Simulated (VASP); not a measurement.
# Ru in VASP: a series of runs

Runs on Ru. Level: PBE. Tasks: electric field gradients.

Program: VASP 6.6.1. These are calculated values, not measurements. Logs are shortened: lines on timing, memory, paths and dates and some standing lists are left out, and cuts for length are marked.

### 1 The cell of the first run

The structure is tetragonal, space group I4_1/amd (No. 141). Conventional cell: a = 3.779 Å, b = 3.779 Å, c = 5.454 Å, α = 90.00°, β = 90.00°, γ = 90.00°. Ru (site symmetry -4m2) has 4 Ru at 2.33 Å within 3.1 Å.

### 2 Electric field gradients, PBE (x and y stretched by -2 %, z held)

Input file INCAR:

```
PREC = Accurate
ENCUT = 520
EDIFF = 1E-8
ISMEAR = -1
SIGMA = 0.03
LREAL = False
LASPH = True
NELM = 80
ALGO = Normal
ISIF = 2
LWAVE = False
LCHARG = False
GGA = PE
LEFG = True
NBANDS = 21
```

Input file KPOINTS:

```
regular mesh
0
Gamma
  10 10 10
```

Input file POSCAR:

```
Ru
1.0
    0.0000000000      2.6724459283      2.7269856412
    2.6724459283      0.0000000000      2.7269856412
    2.6724459283      2.6724459283      0.0000000000
Ru
2
Direct
    0.0000000000      0.0000000000      0.0000000000
    0.2500000000      0.2500000000      0.2500000000
```

Potentials or basis: VASP PAW PBE potentials, release 64 (Ru_pv).

Run with:

```console
> cat potpaw_PBE.64/Ru_pv/POTCAR > POTCAR
> mpirun -np 1 vasp_std > vasp.out
```

OUTCAR:

```text
PREC = Accurate
   ENCUT = 520
   EDIFF = 1E-8
   ISMEAR = -1
   LREAL = False
   LASPH = True
   NELM = 80
   ISIF = 2
   GGA = PE

 ion  position               nearest neighbor table
   1  0.000  0.000  0.000-   2 2.33   2 2.33   2 2.33   2 2.33
   2  0.250  0.250  0.250-   1 2.33   1 2.33   1 2.33   1 2.33

  LATTYP: Found a body centered tetragonal cell.
 ALAT       =     3.7794092765
 C/A-ratio  =     1.4430750637

  Lattice vectors:

 A1 = (  -2.6724459283,   0.0000000000,   2.7269856412)
 A2 = (   2.6724459283,   0.0000000000,   2.7269856412)
 A3 = (   0.0000000000,   2.6724459283,  -2.7269856412)

Analysis of symmetry for initial positions (statically):
=====================================================================
 Subroutine PRICEL returns:
 Original cell was already a primitive cell.

 Routine SETGRP: Setting up the symmetry group for a
 body centered tetragonal supercell.

 Subroutine GETGRP returns: Found 16 space group operations
 (whereof  8 operations were pure point group operations)
 out of a pool of 16 trial point group operations.

The static configuration has the point symmetry D_2d.
 The point group associated with its full space group is D_4h.

Analysis of symmetry for dynamics (positions and initial velocities):
=====================================================================
 Subroutine PRICEL returns:
 Original cell was already a primitive cell.

 Routine SETGRP: Setting up the symmetry group for a
 body centered tetragonal supercell.

 Subroutine GETGRP returns: Found 16 space group operations
 (whereof  8 operations were pure point group operations)
 out of a pool of 16 trial point group operations.

The dynamic configuration has the point symmetry D_2d.
 The point group associated with its full space group is D_4h.

 Subroutine INISYM returns: Found 16 space group operations
 (whereof  8 operations are pure point group operations),
 and found     1 'primitive' translations

[... 112 lines left out ...]
   IMIX   =      4    mixing-type and parameters
     AMIX     =   0.40;   BMIX     =  1.00
     AMIX_MAG =   1.60;   BMIX_MAG =  1.00
  volume/ion in A,a.u.               =      19.48       131.43
  Fermi-wavevector in a.u.,A,eV,Ry     =   1.466506  2.771295 29.261245  2.150641
  Thomas-Fermi vector in A             =   2.582236
   LORBIT       =      0    0 simple, 1 ext, 2 COOP (PROOUT), +10 PAW based schemes
   GGA     = PE    functional components
[... 5 lines left out ...]
 non-spin polarized calculation
  energy-cutoff  :      520.00
  volume of cell :       38.95
 maximum number of plane-waves:      1066
   NGX = 15   NGY = 15   NGZ = 13

 number of electron      27.9999993 magnetization

 Free energy of the ion-electron system (eV)
  ---------------------------------------------------
  ext. energy  EPLUGINS =         0.00000000
  ---------------------------------------------------
  free energy    TOTEN  =       -16.05776232 eV

  energy without entropy =      -16.05328683  energy(sigma->0) =      -16.05552457

 E-fermi :   7.5475     XC(G=0): -11.5566

 val. band max:        7.5374386439   @ k =   0.3000   0.1000   0.0000
 cond. band min:       7.5484136888   @ k =   0.4000   0.3000   0.0000
 fundamental gap:      0.0109750449
 Fermi energy:         7.5474925156

 k-point     1 :       0.0000    0.0000    0.0000
  band No.  band energies     occupation
      1     -35.7316      2.00000
      2     -35.6850      2.00000
      3     -35.6850      2.00000
      4     -34.7280      2.00000
      5     -34.7280      2.00000
      6     -34.7181      2.00000
[... 565 lines left out ...]
     20      14.7595      0.00000
     21      18.4255      0.00000

 [... further k-points ...]
[... 5 lines left out ...]
  --------------------------------------------------------------------------------------
  -------------------------------------------------------------------------------------
  Total        1.8468122      1.8468122      1.8262671      0.0000000      0.0000000     -0.0000000
  in kB       75.9630906     75.9630906     75.1180270      0.0000000      0.0000000     -0.0000000
  external PRESSURE =      75.6814027 kB  Pullay stress =       0.0000000 kB

 VOLUME and BASIS-vectors are now :
 -----------------------------------------------------------------------------
  energy-cutoff  :      520.00
  volume of cell :       38.95
      direct lattice vectors                 reciprocal lattice vectors
     0.000000000  2.672445928  2.726985641    -0.187094524  0.187094524  0.183352634
     2.672445928  0.000000000  2.726985641     0.187094524 -0.187094524  0.183352634
     2.672445928  2.672445928  0.000000000     0.187094524  0.187094524 -0.183352634

 POSITION                                       TOTAL-FORCE (eV/Angst)
 -----------------------------------------------------------------------------------
      0.00000      0.00000      0.00000         0.000000      0.000000      0.000000
      1.33622      1.33622      1.36349        -0.000000     -0.000000     -0.000000
 -----------------------------------------------------------------------------------
    total drift:                                0.000000      0.000000      0.000000

  FREE ENERGIE OF THE ION-ELECTRON SYSTEM (eV)
  ---------------------------------------------------
  free  energy   TOTEN  =       -16.0577623164 eV

  energy  without entropy=      -16.0532868322  energy(sigma->0) =      -16.05552457

 Electric field gradients (V/A^2)
---------------------------------------------------------------------
 ion       V_xx      V_yy      V_zz      V_xy      V_xz      V_yz
---------------------------------------------------------------------
   1       1.422     1.422    -2.845     0.000    -0.000    -0.000
   2       1.422     1.422    -2.845     0.000    -0.000    -0.000
---------------------------------------------------------------------

 Electric field gradients after diagonalization (V/A^2)
 (convention: |V_zz| > |V_xx| > |V_yy|)
----------------------------------------------------------------------
 ion       V_xx      V_yy      V_zz     asymmetry (V_yy - V_xx)/ V_zz
----------------------------------------------------------------------
   1       1.423     1.422    -2.845       0.000
   2       1.423     1.422    -2.845       0.000
----------------------------------------------------------------------

           NMR quadrupolar parameters

 Cq : quadrupolar parameter    Cq=e*Q*V_zz/h
 eta: asymmetry parameters     (V_yy - V_xx)/ V_zz
 Q  : nuclear electric quadrupole moment in mb (millibarn)
----------------------------------------------------------------------
 ion       Cq(MHz)       eta       Q (mb)
----------------------------------------------------------------------
   1      -0.007       0.000       1.000
   2      -0.007       0.000       1.000
----------------------------------------------------------------------
```

OSZICAR:

```text
N       E                     dE             d eps       ncg     rms          rms(c)
DAV:   1     0.287067850947E+03    0.28707E+03   -0.17059E+04  4300   0.137E+03
DAV:   2    -0.110455917598E+02   -0.29811E+03   -0.28814E+03  4579   0.418E+02
DAV:   3    -0.165131816573E+02   -0.54676E+01   -0.54370E+01  4864   0.649E+01
DAV:   4    -0.165676901795E+02   -0.54509E-01   -0.54491E-01  5698   0.602E+00
DAV:   5    -0.165686621144E+02   -0.97193E-03   -0.97164E-03  5166   0.627E-01    0.128E+01
DAV:   6    -0.160976255547E+02    0.47104E+00   -0.13215E+00  4509   0.104E+01    0.464E+00
DAV:   7    -0.160648878428E+02    0.32738E-01   -0.59221E-02  5184   0.216E+00    0.178E+00
DAV:   8    -0.160576911295E+02    0.71967E-02   -0.12683E-02  4454   0.920E-01    0.114E-01
DAV:   9    -0.160577219847E+02   -0.30855E-04   -0.26092E-04  5151   0.153E-01    0.442E-02
DAV:  10    -0.160577630788E+02   -0.41094E-04   -0.28552E-05  4824   0.444E-02    0.290E-03
DAV:  11    -0.160577627712E+02    0.30756E-06   -0.88615E-07  6208   0.743E-03    0.187E-03
DAV:  12    -0.160577621822E+02    0.58902E-06   -0.97471E-08  4791   0.252E-03    0.200E-04
DAV:  13    -0.160577622766E+02   -0.94406E-07   -0.16140E-09  3292   0.400E-04    0.935E-05
DAV:  14    -0.160577623145E+02   -0.37861E-07   -0.49468E-10  3067   0.143E-04    0.158E-05
DAV:  15    -0.160577623164E+02   -0.19581E-08   -0.90901E-11  3137   0.611E-05
   1 F= -.16057762E+02 E0= -.16055525E+02  d E =-.447548E-02
```

It took 44 s on 1 thread of AMD EPYC 9R45 (Zen 5), shared host; peak memory 0.17 GiB.

What came out:

* Free energy: -16.0578 eV
* Pressure: 7.6 GPa
* Band gap on the k mesh: zero (band 14 reaches 8.03 eV, above the bottom of band 15 at 7.07 eV)

Levels at points of the mesh, in eV from the Fermi level:
| k point | band 10 | band 11 | band 12 | band 13 | band 14 | band 15 | band 16 | band 17 | band 18 | band 19 |
| --- | --- | --- | --- | --- | --- | --- | --- | --- | --- | --- |
| (0.00, 0.00, 0.00) | -3.35 | -3.35 | -3.29 | -0.58 | -0.44 | -0.44 | 1.93 | 2.00 | 10.88 | 10.88 |
| (0.50, 0.00, 0.00) | -3.60 | -3.54 | -3.28 | -0.41 | 0.24 | 0.25 | 1.41 | 1.56 | 3.21 | 10.37 |
| (0.50, 0.50, 0.00) | -3.65 | -1.39 | -1.39 | -1.32 | -1.32 | 1.88 | 1.88 | 3.39 | 3.39 | 5.47 |
| (0.50, 0.00, 0.50) | -3.53 | -1.45 | -1.45 | -1.29 | -1.29 | 1.74 | 1.74 | 3.55 | 3.55 | 5.25 |

Electric field gradients, principal values (V/Å²):
| atom | least | middle | greatest (by size) |
| --- | --- | --- | --- |
| 1 Ru | 1.422 | 1.423 | -2.845 |
| 2 Ru | 1.422 | 1.423 | -2.845 |

Caveat: the cell differs from its parent crystal (x and y stretched by -2 %, z held); without QUAD_EFG the Cq values of the log hold for a quadrupole moment of 1 mb, not for the nuclei.

### 3 Electric field gradients, PBE (z stretched by -2 % at fixed volume)

Input file INCAR:

```
SYSTEM = Ru
  PREC = Accurate
  ENCUT = 520
  EDIFF = 1E-8
  ISMEAR = -1
  SIGMA = 0.03
  LREAL = .False.
  LASPH = .True.
  NELM = 100
  ALGO = Normal
  ISIF = 2
  LWAVE = .False.
  LCHARG = .False.
  GGA = PE
  LEFG = .True.
  NBANDS = 21
```

Input file KPOINTS:

```
regular mesh
0
Gamma
  10 10 10
  0 0 0
```

Input file POSCAR:

```
Ru
1.0
    0.0000000000      2.7546714845      2.6724459283
    2.7546714845      0.0000000000      2.6724459283
    2.7546714845      2.7546714845      0.0000000000
Ru
2
Direct
    0.0000000000      0.0000000000      0.0000000000
    0.2500000000      0.2500000000      0.2500000000
```

Potentials or basis: VASP PAW PBE potentials, release 64 (Ru_pv).

Run with:

```console
> cat potpaw_PBE.64/Ru_pv/POTCAR > POTCAR
> mpirun -np 1 vasp_std > vasp.out
```

OUTCAR:

```text
SYSTEM = Ru
   PREC = Accurate
   ENCUT = 520
   EDIFF = 1E-8
   ISMEAR = -1
   LREAL = .False.
   LASPH = .True.
   NELM = 100
   ISIF = 2
   GGA = PE

 ion  position               nearest neighbor table
   1  0.000  0.000  0.000-   2 2.36   2 2.36   2 2.36   2 2.36
   2  0.250  0.250  0.250-   1 2.36   1 2.36   1 2.36   1 2.36

  LATTYP: Found a body centered tetragonal cell.
 ALAT       =     3.8956937733
 C/A-ratio  =     1.3719999999

  Lattice vectors:

 A1 = (   0.0000000000,  -2.7546714845,  -2.6724459283)
 A2 = (   0.0000000000,   2.7546714845,  -2.6724459283)
 A3 = (   2.7546714845,   0.0000000000,   2.6724459283)

Analysis of symmetry for initial positions (statically):
=====================================================================
 Subroutine PRICEL returns:
 Original cell was already a primitive cell.

 Routine SETGRP: Setting up the symmetry group for a
[... 768 lines left out ...]
  volume of cell :       40.56
      direct lattice vectors                 reciprocal lattice vectors
     0.000000000  2.754671485  2.672445928    -0.181509847  0.181509847  0.187094524
     2.754671485  0.000000000  2.672445928     0.181509847 -0.181509847  0.187094524
     2.754671485  2.754671485  0.000000000     0.181509847  0.181509847 -0.187094524

 POSITION                                       TOTAL-FORCE (eV/Angst)
 -----------------------------------------------------------------------------------
      0.00000      0.00000      0.00000         0.000000      0.000000      0.000000
      1.37734      1.37734      1.33622         0.000000      0.000000     -0.000000
 -----------------------------------------------------------------------------------
    total drift:                                0.000000     -0.000000      0.000000

  FREE ENERGIE OF THE ION-ELECTRON SYSTEM (eV)
  ---------------------------------------------------
  free  energy   TOTEN  =       -16.0958331424 eV

  energy  without entropy=      -16.0913991588  energy(sigma->0) =      -16.09361615

 Electric field gradients (V/A^2)
---------------------------------------------------------------------
 ion       V_xx      V_yy      V_zz      V_xy      V_xz      V_yz
---------------------------------------------------------------------
   1      -2.102    -2.102     4.203     0.000     0.000     0.000
   2      -2.102    -2.102     4.203     0.000     0.000     0.000
---------------------------------------------------------------------

 Electric field gradients after diagonalization (V/A^2)
 (convention: |V_zz| > |V_xx| > |V_yy|)
----------------------------------------------------------------------
 ion       V_xx      V_yy      V_zz     asymmetry (V_yy - V_xx)/ V_zz
----------------------------------------------------------------------
   1      -2.102    -2.101     4.203       0.000
   2      -2.102    -2.101     4.203       0.000
----------------------------------------------------------------------

           NMR quadrupolar parameters

 Cq : quadrupolar parameter    Cq=e*Q*V_zz/h
 eta: asymmetry parameters     (V_yy - V_xx)/ V_zz
 Q  : nuclear electric quadrupole moment in mb (millibarn)
----------------------------------------------------------------------
 ion       Cq(MHz)       eta       Q (mb)
----------------------------------------------------------------------
   1       0.010       0.000       1.000
   2       0.010       0.000       1.000
----------------------------------------------------------------------
```

It took 52 s on 1 thread of AMD EPYC 9R45 (Zen 5), shared host; peak memory 0.18 GiB.

What came out:

* Free energy: -16.0958 eV
* Pressure: 0.2 GPa
* Band gap on the k mesh: zero (band 14 reaches 7.49 eV, above the bottom of band 15 at 6.57 eV)

Levels at points of the mesh, in eV from the Fermi level:
```tsv
k point	band 12	band 13	band 14	band 15	band 16	band 17
(0.00, 0.00, 0.00)	-3.16	-0.54	-0.54	-0.33	1.78	1.89
(0.50, 0.00, 0.00)	-3.18	-0.37	0.22	0.22	1.29	1.49
(0.50, 0.50, 0.00)	-1.39	-1.27	-1.27	1.55	1.55	3.53
(0.50, 0.00, 0.50)	-1.44	-1.18	-1.18	1.74	1.74	3.28
```

Electric field gradients, principal values (V/Å²):
```tsv
atom	least	middle	greatest (by size)
1 Ru	-2.101	-2.102	4.203
2 Ru	-2.101	-2.102	4.203
```

Caveat: without QUAD_EFG the Cq values of the log hold for a quadrupole moment of 1 mb, not for the nuclei.

(Part 1 of 2 ends here.)
